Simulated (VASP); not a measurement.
Zn2SiN2, 5 atoms in the cell. It takes space group P6/mmm (No. 191, hexagonal). The conventional cell has a = 5.092 Å, b = 5.092 Å, c = 3.546 Å, α = 90.00°, β = 90.00°, γ = 120.00°. Within 2.4 Å of Zn (site symmetry -6m2) lie 2 N at 1.77 Å. Within 3.9 Å of Si (site symmetry 6/mmm) lie 6 Zn at 2.94 Å and 12 N at 3.43 Å and 2 Si at 3.55 Å. Within 2.4 Å of N (site symmetry -6m2) lie 2 Zn at 1.77 Å. The cell was generated, and may not be a known phase.

* Program: VASP 6.6.1
* Task: single point
* Functional: PBE
* Potentials or basis: VASP PAW PBE potentials, release 64 (Zn, Si, N)
* Cutoff: 600 eV
* k mesh: 12 × 12 × 10
* Occupations: gaussian, width 0.1 eV
* Spin: no spin polarisation
* Dipole correction: no
* Further INCAR settings: ALGO = Normal; EDIFF = 1e-06; NBANDS = 27

Potentials or basis: VASP PAW PBE potentials, release 64 (Zn, Si, N).

Command:

```console
$ cat potpaw_PBE.64/Zn/POTCAR potpaw_PBE.64/Si/POTCAR potpaw_PBE.64/N/POTCAR > POTCAR
$ mpirun -np 1 vasp_std > vasp.out
```

Hardware: 1 thread of Intel Xeon 8259CL, with other jobs on the host.

Problem. How long does it take, and how much memory?

Solution. Run time: 8.3 min on 1 thread of Intel Xeon 8259CL (shared host), peak memory 0.41 GiB. Counts: scf iterations 16, k points 114.
